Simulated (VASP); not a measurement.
# Mg3BiSb (P3m1) in VASP: a series of runs

Mg3BiSb is run at these levels: PBE, r2SCAN; tasks: single point.

Program: VASP 6.6.1. These are calculated values, not measurements. Logs are shortened: lines on timing, memory, paths and dates and some standing lists are left out, and cuts for length are marked.

**1. The cell of the first run**

Symmetry: P3m1, No. 156, trigonal system. The conventional cell has a = 4.700 Å, b = 4.700 Å, c = 7.422 Å, α = 90.00°, β = 90.00°, γ = 120.00°. Within 4.2 Å of Mg (site symmetry 3m) lie 3 Sb at 3.16 Å and 3 Bi at 3.19 Å and 6 Mg at 3.81 to 3.92 Å. Within 3.9 Å of Mg (site symmetry 3m) lie 3 Sb at 2.91 Å and 1 Bi at 3.07 Å and 6 Mg at 3.33 to 3.81 Å. Within 4.0 Å of Mg (site symmetry 3m) lie 3 Bi at 2.94 Å and 1 Sb at 2.97 Å and 6 Mg at 3.33 to 3.92 Å. Sb (site symmetry 3m) has 7 Mg at 2.91 to 3.16 Å within 3.8 Å. Bi (site symmetry 3m) has 7 Mg at 2.94 to 3.19 Å within 3.9 Å.

**2. Single point, PBE (28.40 Å³/atom)**

Contents of INCAR:

```
PREC = Accurate ; ENCUT = 520
EDIFF = 1E-6 ; ISMEAR = -1
SIGMA = 0.02 ; LREAL = F
LASPH = T ; NELM = 80
ALGO = Normal ; ISIF = 2
LWAVE = F ; LCHARG = T
GGA = PE ; LELF = T
LVHAR = T ; NBANDS = 21
```

Contents of KPOINTS:

```
regular mesh
0
Gamma
  6 6 4
```

Contents of POSCAR:

```
Mg3BiSb
1.0
    4.6998268772      0.0000000000      0.0000000000
   -2.3499134386      4.0701694691      0.0000000000
    0.0000000000      0.0000000000      7.4223238580
Mg Sb Bi
3 1 1
Direct
    0.0000000000      0.0000000000      0.0056903619
    0.3333333333      0.6666666667      0.3652097294
    0.6666666667      0.3333333333      0.6252014709
    0.6666666667      0.3333333333      0.2248053947
    0.3333333333      0.6666666667      0.7790930431
```

Potentials or basis: VASP PAW PBE potentials, release 64 (Mg, Sb, Bi_d).

Launch:

```
$ cat potpaw_PBE.64/Mg/POTCAR potpaw_PBE.64/Sb/POTCAR potpaw_PBE.64/Bi_d/POTCAR > POTCAR
$ mpirun -np 1 vasp_std > vasp.out
```

OUTCAR:

```text
PREC = Accurate
   ENCUT = 520
   EDIFF = 1E-6
   ISMEAR = -1
   LREAL = F
   LASPH = T
   NELM = 80
   ISIF = 2
   GGA = PE

 ion  position               nearest neighbor table
   1  0.000  0.000  0.006-   4 3.16   4 3.16   4 3.16   5 3.19   5 3.19   5 3.19
   2  0.333  0.667  0.365-   4 2.91   4 2.91   4 2.91   5 3.07   3 3.33   3 3.33   3 3.33
   3  0.667  0.333  0.625-   5 2.94   5 2.94   5 2.94   4 2.97   2 3.33   2 3.33   2 3.33
   4  0.667  0.333  0.225-   2 2.91   2 2.91   2 2.91   3 2.97   1 3.16   1 3.16   1 3.16
   5  0.333  0.667  0.779-   3 2.94   3 2.94   3 2.94   2 3.07   1 3.19   1 3.19   1 3.19

  LATTYP: Found a hexagonal cell.
 ALAT       =     4.6998268772
 C/A-ratio  =     1.5792760142

  Lattice vectors:

 A1 = (   4.6998268772,   0.0000000000,   0.0000000000)
 A2 = (  -2.3499134386,   4.0701694691,   0.0000000000)
 A3 = (   0.0000000000,   0.0000000000,   7.4223238580)

Analysis of symmetry for initial positions (statically):
=====================================================================
 Subroutine PRICEL returns:
 Original cell was already a primitive cell.

 Routine SETGRP: Setting up the symmetry group for a
 hexagonal supercell.

 Subroutine GETGRP returns: Found  6 space group operations
 (whereof  6 operations were pure point group operations)
 out of a pool of 24 trial point group operations.

The static configuration has the point symmetry C_3v.

Analysis of symmetry for dynamics (positions and initial velocities):
=====================================================================
 Subroutine PRICEL returns:
 Original cell was already a primitive cell.

 Routine SETGRP: Setting up the symmetry group for a
 hexagonal supercell.

 Subroutine GETGRP returns: Found  6 space group operations
 (whereof  6 operations were pure point group operations)
 out of a pool of 24 trial point group operations.

The dynamic configuration has the point symmetry C_3v.

 Subroutine INISYM returns: Found  6 space group operations
 (whereof  6 operations are pure point group operations),
 and found     1 'primitive' translations

----------------------------------------------------------------------------------------

                                     Primitive cell

  volume of cell :     141.9823

  direct lattice vectors                    reciprocal lattice vectors
     4.699826877  0.000000000  0.000000000     0.212773795  0.122845008  0.000000000
    -2.349913439  4.070169469  0.000000000     0.000000000  0.245690016  0.000000000
     0.000000000  0.000000000  7.422323858     0.000000000  0.000000000  0.134728694

  length of vectors
     4.699826877  4.699826877  7.422323858     0.245690016  0.245690016  0.134728694

  position of ions in fractional coordinates (direct lattice)
     0.000000000  0.000000000  0.005690362
     0.333333333  0.666666667  0.365209729
     0.666666667  0.333333333  0.625201471
     0.666666667  0.333333333  0.224805395
     0.333333333  0.666666667  0.779093043

  ion indices of the primitive-cell ions
   primitive index   ion index
                 1           1
                 2           2
                 3           3
                 4           4
                 5           5

----------------------------------------------------------------------------------------

 KPOINTS: regular mesh

Automatic generation of k-mesh.
 Grid dimensions read from file:
 generate k-points for:    6    6    4

 Generating k-lattice:

  Cartesian coordinates                     Fractional coordinates (reciprocal lattice)
     0.035462299  0.020474168  0.000000000     0.166666667  0.000000000  0.000000000
     0.000000000  0.040948336  0.000000000     0.000000000  0.166666667  0.000000000
     0.000000000  0.000000000  0.033682174     0.000000000  0.000000000  0.250000000

  Length of vectors
     0.040948336  0.040948336  0.033682174

  Shift w.r.t. Gamma in fractional coordinates (k-lattice)
     0.000000000  0.000000000  0.000000000

 Subroutine IBZKPT returns following result:
 ===========================================

 Found     24 irreducible k-points:

 Following reciprocal coordinates:
            Coordinates               Weight
  0.000000  0.000000  0.000000      1.000000
  0.166667 -0.000000  0.000000      6.000000
  0.333333 -0.000000  0.000000      6.000000
  0.500000 -0.000000  0.000000      3.000000
  0.166667  0.166667  0.000000      6.000000
  0.333333  0.166667  0.000000     12.000000
[... 16 lines left out ...]
  0.333333  0.166667  0.500000     12.000000
  0.333333  0.333333  0.500000      2.000000
   k-points           NKPTS =     24   k-points in BZ     NKDIM =     24   number of bands    NBANDS=     21
   number of dos      NEDOS =    301   number of ions     NIONS =      5
   total plane-waves  NPLWV =  72576
   dimension x,y,z NGX =    36 NGY =   36 NGZ =   56
   dimension x,y,z NGXF=    72 NGYF=   72 NGZF=  112
   ions per type =               3   1   1
   NGX,Y,Z   is equivalent  to a cutoff of  12.73, 12.73, 12.54 a.u.
   NGXF,Y,Z  is equivalent  to a cutoff of  25.47, 25.47, 25.09 a.u.
 SYSTEM =  unknown system
   PREC   = accura    normal or accurate (medium, high low for compatibility)
   ISTART =      0    job   : 0-new  1-cont  2-samecut
   ICHARG =      2    charge: 1-file 2-atom 10-const
   ISPIN  =      1    spin polarized calculation?
   LNONCOLLINEAR =      F non collinear calculations
   LSORBIT =      F    spin-orbit coupling
   LASPH  =      T    aspherical Exc in radial PAW
   ENCUT  =  520.0 eV  38.22 Ry    6.18 a.u.   8.74  8.74 13.80*2*pi/ulx,y,z
   NELM   =     80;   NELMIN=  2; NELMDL= -5     # of ELM steps
   EDIFF  = 0.1E-05   stopping-criterion for ELM
   LREAL  =      F    real-space projection
   EDIFFG = 0.1E-04   stopping-criterion for IOM
   NSW    =      0    number of steps for IOM
   IBRION =     -1    ionic relax: 0-MD 1-quasi-New 2-CG
   NFREE  =      0    steps in history (QN), initial steepest desc. (CG)
   ISIF   =      2    stress and relaxation
   ISYM   =      2    0-nonsym 1-usesym 2-fastsym
   POTIM  = 0.5000    time-step for ionic-motion
   TEBEG  =    0.0;   TEEND  =   0.0 temperature during run
   PSTRESS=    0.0 pullay stress
   NELECT =      26.0000    total number of electrons
   NUPDOWN=      -1.0000    fix difference up-down
   EMIN   =  10.00;   EMAX   =-10.00  energy-range for DOS
   EFERMI =   0.00;   METHOD = LEGACY
   ISMEAR =    -1;   SIGMA  =   0.02  broadening in eV -4-tet -1-fermi 0-gaus
   EFERMI_NEDOS =   21; number of points for ismear=-14 and -15
   IALGO  =     38    algorithm
   IMIX   =      4    mixing-type and parameters
     AMIX     =   0.40;   BMIX     =  1.00
     AMIX_MAG =   1.60;   BMIX_MAG =  1.00
  volume/ion in A,a.u.               =      28.40       191.63
  Fermi-wavevector in a.u.,A,eV,Ry     =   0.929654  1.756791 11.758916  0.864256
  Thomas-Fermi vector in A             =   2.055959
   LORBIT       =      0    0 simple, 1 ext, 2 COOP (PROOUT), +10 PAW based schemes
   GGA     = PE    functional components
   LHFCALC =     F    Hartree Fock is set to
   AEXX    =    0.0000 exact exchange contribution
   IVDW    =     0    specifies the selected vdW correction
   LEPSILON=     F    determine dielectric tensor
   LRPA    =     F    only Hartree local field effects (RPA)
 non-spin polarized calculation
  energy-cutoff  :      520.00
  volume of cell :      141.98
 maximum number of plane-waves:      3843
 NGX is ok and might be reduce to    36

 number of electron      26.0000006 magnetization

 Free energy of the ion-electron system (eV)
  ---------------------------------------------------
  ext. energy  EPLUGINS =         0.00000000
  ---------------------------------------------------
  free energy    TOTEN  =       -13.98089965 eV

  energy without entropy =      -13.98077557  energy(sigma->0) =      -13.98083761

 E-fermi :   4.1328     XC(G=0):  -8.6669

 val. band max:        4.0698095994   @ k =   0.0000   0.0000   0.0000
 cond. band min:       4.2448287163   @ k =   0.5000  -0.0000   0.2500
 fundamental gap:      0.1750191169
 Fermi energy:         4.1327916509

 k-point     1 :       0.0000    0.0000    0.0000
  band No.  band energies     occupation
      1     -17.9132      2.00000
      2     -17.9132      2.00000
      3     -17.9060      2.00000
      4     -17.8787      2.00000
      5     -17.8787      2.00000
      6      -6.8377      2.00000
[... 13 lines left out ...]
     20       8.1173      0.00000
     21       8.6173      0.00000

 k-point     2 :       0.1667   -0.0000    0.0000
  band No.  band energies     occupation
      1     -17.9138      2.00000
      2     -17.9126      2.00000
      3     -17.9050      2.00000
      4     -17.8790      2.00000
      5     -17.8777      2.00000
      6      -6.7098      2.00000
[... 13 lines left out ...]
     20       8.0876      0.00000
     21       8.5058      0.00000

 k-point     3 :       0.3333   -0.0000    0.0000
  band No.  band energies     occupation
      1     -17.9150      2.00000
      2     -17.9115      2.00000
      3     -17.9030      2.00000
      4     -17.8792      2.00000
      5     -17.8753      2.00000
      6      -6.4150      2.00000
[... 13 lines left out ...]
     20       9.3441      0.00000
     21       9.4760      0.00000
[... 457 lines left out ...]
 k-point    23 :       0.3333    0.1667    0.5000
  band No.  band energies     occupation
      1     -17.9147      2.00000
      2     -17.9117      2.00000
      3     -17.9020      2.00000
      4     -17.8786      2.00000
      5     -17.8750      2.00000
      6      -6.2236      2.00000
[... 13 lines left out ...]
     20       9.3466      0.00000
     21       9.7120      0.00000

 k-point    24 :       0.3333    0.3333    0.5000
  band No.  band energies     occupation
      1     -17.9134      2.00000
      2     -17.9130      2.00000
      3     -17.9016      2.00000
      4     -17.8767      2.00000
      5     -17.8765      2.00000
      6      -6.1497      2.00000
[... 13 lines left out ...]
     20       9.1700      0.00000
     21       9.5965      0.00000

------------------------ aborting loop because EDIFF is reached ----------------------------------------

  FORCE on cell =-STRESS in cart. coord.  units (eV):
  Direction    XX          YY          ZZ          XY          YZ          ZX
  --------------------------------------------------------------------------------------
  -------------------------------------------------------------------------------------
  Total       -1.0582545     -1.0582545     -1.0399000      0.0000000      0.0000000      0.0000000
  in kB      -11.9417086    -11.9417086    -11.7345902      0.0000000      0.0000000      0.0000000
  external PRESSURE =     -11.8726691 kB  Pullay stress =       0.0000000 kB

 VOLUME and BASIS-vectors are now :
 -----------------------------------------------------------------------------
  energy-cutoff  :      520.00
  volume of cell :      141.98
      direct lattice vectors                 reciprocal lattice vectors
     4.699826877  0.000000000  0.000000000     0.212773795  0.122845008  0.000000000
    -2.349913439  4.070169469  0.000000000     0.000000000  0.245690016  0.000000000
     0.000000000  0.000000000  7.422323858     0.000000000  0.000000000  0.134728694

 POSITION                                       TOTAL-FORCE (eV/Angst)
 -----------------------------------------------------------------------------------
      0.00000      0.00000      0.04224         0.000000      0.000000     -0.009817
     -0.00000      2.71345      2.71070         0.000000     -0.000000      0.012087
      2.34991      1.35672      4.64045        -0.000000      0.000000      0.007047
      2.34991      1.35672      1.66858         0.000000      0.000000      0.047090
     -0.00000      2.71345      5.78268         0.000000     -0.000000     -0.056408
 -----------------------------------------------------------------------------------
    total drift:                                0.000000     -0.000000     -0.000881

  FREE ENERGIE OF THE ION-ELECTRON SYSTEM (eV)
  ---------------------------------------------------
  free  energy   TOTEN  =       -13.9808996475 eV

  energy  without entropy=      -13.9807755740  energy(sigma->0) =      -13.98083761
```

Run time: 65 s. Hardware: 1 thread of Oxide Virtual Turin-like, shared host; peak memory 0.26 GiB.

Results:

- Free energy: -13.9809 eV
- Pressure: -1.2 GPa
- Largest force: 0.056 eV/Å
- Band gap on the k mesh: 0.17 eV (least direct gap 0.31 eV)

Forces in eV/Å, atoms in the order of the input:
```
Mg   0.000  0.000 -0.010
Mg   0.000  0.000  0.012
Mg   0.000  0.000  0.007
Sb   0.000  0.000  0.047
Bi   0.000  0.000 -0.056
```

Caveat: spin-orbit coupling is left out, which moves the levels of the heavy elements. A k mesh can miss the band edges.

**3. Single point, PBE (29.22 Å³/atom)**

This run uses another cell than the first one, of 29.22 Å³/atom.

Contents of INCAR:

```
PREC     = Accurate       # precision mode
ENCUT    = 520            # plane-wave cutoff, eV
EDIFF    = 1E-6           # SCF threshold, eV
ISMEAR   = -1             # smearing method
SIGMA    = 0.02           # smearing width, eV
LREAL    = False          # projectors in reciprocal space
LASPH    = True           # aspherical terms in the spheres
NELM     = 100            # most SCF steps
ALGO     = Normal         # electronic algorithm
ISIF     = 2              # what is computed and relaxed
LWAVE    = False          # write WAVECAR
LCHARG   = False          # write CHGCAR
GGA      = PE             # functional
NBANDS   = 21             # bands
```

KPOINTS is that of step 2.

POSCAR: that of step 2 with these lines changed.

```diff
@@ -2,5 +2,5 @@
 1.0
-    4.6998268772      0.0000000000      0.0000000000
-   -2.3499134386      4.0701694691      0.0000000000
-    0.0000000000      0.0000000000      7.4223238580
+    4.7450202927      0.0000000000      0.0000000000
+   -2.3725101464      4.1093081149      0.0000000000
+    0.0000000000      0.0000000000      7.4936967350
 Mg Sb Bi
```

Potentials or basis: VASP PAW PBE potentials, release 64 (Mg, Sb, Bi_d).

Launch:

```
$ cat potpaw_PBE.64/Mg/POTCAR potpaw_PBE.64/Sb/POTCAR potpaw_PBE.64/Bi_d/POTCAR > POTCAR
$ mpirun -np 1 vasp_std > vasp.out
```

OUTCAR:

```text
PREC = Accurate
   ENCUT = 520
   EDIFF = 1E-6
   ISMEAR = -1
   LREAL = False
   LASPH = True
   NELM = 100
   ISIF = 2
   GGA = PE

 ion  position               nearest neighbor table
   1  0.000  0.000  0.006-   4 3.19   4 3.19   4 3.19   5 3.22   5 3.22   5 3.22
   2  0.333  0.667  0.365-   4 2.93   4 2.93   4 2.93   5 3.10   3 3.36   3 3.36   3 3.36
   3  0.667  0.333  0.625-   5 2.97   5 2.97   5 2.97   4 3.00   2 3.36   2 3.36   2 3.36
   4  0.667  0.333  0.225-   2 2.93   2 2.93   2 2.93   3 3.00   1 3.19   1 3.19   1 3.19
[... 779 lines left out ...]
  -------------------------------------------------------------------------------------
  Total       -1.9735399     -1.9735399     -1.9438848      0.0000000     -0.0000000      0.0000000
  in kB      -21.6398175    -21.6398175    -21.3146504      0.0000000     -0.0000000      0.0000000
  external PRESSURE =     -21.5314285 kB  Pullay stress =       0.0000000 kB

 VOLUME and BASIS-vectors are now :
 -----------------------------------------------------------------------------
  energy-cutoff  :      520.00
  volume of cell :      146.12
      direct lattice vectors                 reciprocal lattice vectors
     4.745020293  0.000000000  0.000000000     0.210747255  0.121674984  0.000000000
    -2.372510146  4.109308115  0.000000000     0.000000000  0.243349968  0.000000000
     0.000000000  0.000000000  7.493696735     0.000000000  0.000000000  0.133445486

 POSITION                                       TOTAL-FORCE (eV/Angst)
 -----------------------------------------------------------------------------------
      0.00000      0.00000      0.04264        -0.000000     -0.000000     -0.010368
     -0.00000      2.73954      2.73677        -0.000000     -0.000000      0.007328
      2.37251      1.36977      4.68507         0.000000      0.000000      0.005784
      2.37251      1.36977      1.68462         0.000000     -0.000000      0.100980
     -0.00000      2.73954      5.83829         0.000000     -0.000000     -0.103725
 -----------------------------------------------------------------------------------
    total drift:                                0.000000     -0.000000     -0.001534

  FREE ENERGIE OF THE ION-ELECTRON SYSTEM (eV)
  ---------------------------------------------------
  free  energy   TOTEN  =       -13.9378190873 eV

  energy  without entropy=      -13.9377078323  energy(sigma->0) =      -13.93776346
```

OSZICAR:

```text
N       E                     dE             d eps       ncg     rms          rms(c)
DAV:   1     0.166648084184E+03    0.16665E+03   -0.11101E+04  1008   0.106E+03
DAV:   2    -0.352709697222E+00   -0.16700E+03   -0.16166E+03  1078   0.251E+02
DAV:   3    -0.141268640981E+02   -0.13774E+02   -0.13562E+02  1271   0.817E+01
DAV:   4    -0.145054437746E+02   -0.37858E+00   -0.37839E+00  1295   0.155E+01
DAV:   5    -0.145168598500E+02   -0.11416E-01   -0.11416E-01  1431   0.242E+00    0.369E+00
DAV:   6    -0.140416286135E+02    0.47523E+00   -0.62811E-01  1178   0.255E+00    0.201E+00
DAV:   7    -0.139384555362E+02    0.10317E+00   -0.42695E-01  1210   0.245E+00    0.813E-01
DAV:   8    -0.139374358504E+02    0.10197E-02   -0.22414E-02  1179   0.117E+00    0.370E-01
DAV:   9    -0.139377952045E+02   -0.35935E-03   -0.23788E-03  1222   0.256E-01    0.584E-02
DAV:  10    -0.139377837933E+02    0.11411E-04   -0.28067E-04  1195   0.907E-02    0.222E-02
DAV:  11    -0.139378134045E+02   -0.29611E-04   -0.68149E-05  1183   0.402E-02    0.143E-02
DAV:  12    -0.139378171500E+02   -0.37455E-05   -0.91121E-06  1166   0.215E-02    0.718E-03
DAV:  13    -0.139378186233E+02   -0.14733E-05   -0.21475E-06  1108   0.589E-03    0.321E-03
DAV:  14    -0.139378190873E+02   -0.46404E-06   -0.10110E-06   966   0.616E-03
   1 F= -.13937819E+02 E0= -.13937763E+02  d E =-.111255E-03
```

Run time: 48 s. Hardware: 1 thread of Oxide Virtual Turin-like, shared host; peak memory 0.27 GiB.

What came out:

```yaml
Free_energy: -13.9378 eV
Pressure: -2.2 GPa
Largest_force: 0.104 eV/Å
Band_gap_on_the_k_mesh: 0.18 eV (least direct gap 0.26 eV)
```

Forces in eV/Å, atoms in the order of the input:
```
Mg   0.000  0.000 -0.010
Mg   0.000  0.000  0.007
Mg   0.000  0.000  0.006
Sb   0.000  0.000  0.101
Bi   0.000  0.000 -0.104
```

Caveat: spin-orbit coupling is left out, which moves the levels of the heavy elements. A k mesh can miss the band edges.

(Part 1 of 2 ends here.)
